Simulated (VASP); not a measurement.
Set up this calculation in VASP 6.6.1, as the native input.

| Item | Value |
| --- | --- |
| Task | single point |
| Functional | PBEsol |
| Potentials or basis | VASP PAW PBE potentials, release 64 (P) |
| Cutoff | 400 eV |
| k mesh | 17 × 17 × 17 |
| Occupations | fermi-dirac, width 0.05 eV |
| Spin | no spin polarisation |
| Dipole correction | no |
| k mesh for the DOS | 26 × 26 × 26 |
| Occupations for the DOS | tetrahedron |
| Further INCAR settings | ALGO = Normal; EDIFF = 1e-06 |

P:

```xyz
1
Lattice="-1.1545 1.1545 1.1545 1.1545 -1.1545 1.1545 1.1545 1.1545 -1.1545" Properties=species:S:1:pos:R:3 pbc="T T T"
P     0.0000    0.0000    0.0000
```

This isn't the form of P at room conditions, which is orthorhombic.

One way to write it, as run:

POSCAR

```
P
1.0
   -1.1545448884      1.1545448884      1.1545448884
    1.1545448884     -1.1545448884      1.1545448884
    1.1545448884      1.1545448884     -1.1545448884
P
1
Direct
    0.0000000000      0.0000000000      0.0000000000
```

INCAR.step1

```
SYSTEM = P
ALGO     = Normal         ! electronic algorithm
EDIFF    = 1E-6           ! SCF threshold, eV
ENCUT    = 400            ! plane-wave cutoff, eV
GGA      = PS             ! functional
GGA_COMPAT= .FALSE.      
ISIF     = 2              ! what is computed and relaxed
ISMEAR   = -1             ! smearing method
LASPH    = .TRUE.         ! aspherical terms in the spheres
LCHARG   = .TRUE.         ! write CHGCAR
LORBIT   = 11             ! projections on sites
LREAL    = .FALSE.        ! projectors in reciprocal space
LWAVE    = .FALSE.        ! write WAVECAR
NBANDS   = 8              ! bands
NEDOS    = 2001           ! points of the DOS
NELM     = 120            ! most SCF steps
PREC     = Accurate       ! precision mode
SIGMA    = 0.05           ! smearing width, eV
```

KPOINTS.step1

```
k-points
0
G
  17 17 17
  0 0 0
```

INCAR.step2

```
SYSTEM = P
ALGO     = Normal         ! electronic algorithm
EDIFF    = 1E-6           ! SCF threshold, eV
ENCUT    = 400            ! plane-wave cutoff, eV
GGA      = PS             ! functional
GGA_COMPAT= .FALSE.      
ICHARG   = 11             ! starting density
ISIF     = 2              ! what is computed and relaxed
ISMEAR   = -5             ! smearing method
LASPH    = .TRUE.         ! aspherical terms in the spheres
LCHARG   = .FALSE.        ! write CHGCAR
LORBIT   = 10             ! projections on sites
LREAL    = .FALSE.        ! projectors in reciprocal space
LWAVE    = .FALSE.        ! write WAVECAR
NEDOS    = 1001           ! points of the DOS
NELM     = 120            ! most SCF steps
PREC     = Accurate       ! precision mode
SIGMA    = 0.05           ! smearing width, eV
```

KPOINTS.step2

```
k-points
0
G
  26 26 26
  0 0 0
```

Potentials or basis: VASP PAW PBE potentials, release 64 (P).

Run with:

```bash
$ cat potpaw_PBE.64/P/POTCAR > POTCAR
$ cp INCAR.step1 INCAR
$ cp KPOINTS.step1 KPOINTS
$ mpirun -np 1 vasp_std > vasp.out
$ cp INCAR.step2 INCAR
$ cp KPOINTS.step2 KPOINTS
$ mpirun -np 1 vasp_std > vasp.out
```

Results of the run:

| Quantity | Value |
| --- | --- |
| Valence electrons inside the program's atomic spheres | P 2.91 |

Caveat: an odd number of electrons without spin polarisation forces a metal; a magnetic or distorted state may lie lower.

Wall time 24 s on 1 thread of Intel Xeon 8481C, on a shared host, peak memory 0.13 GiB.
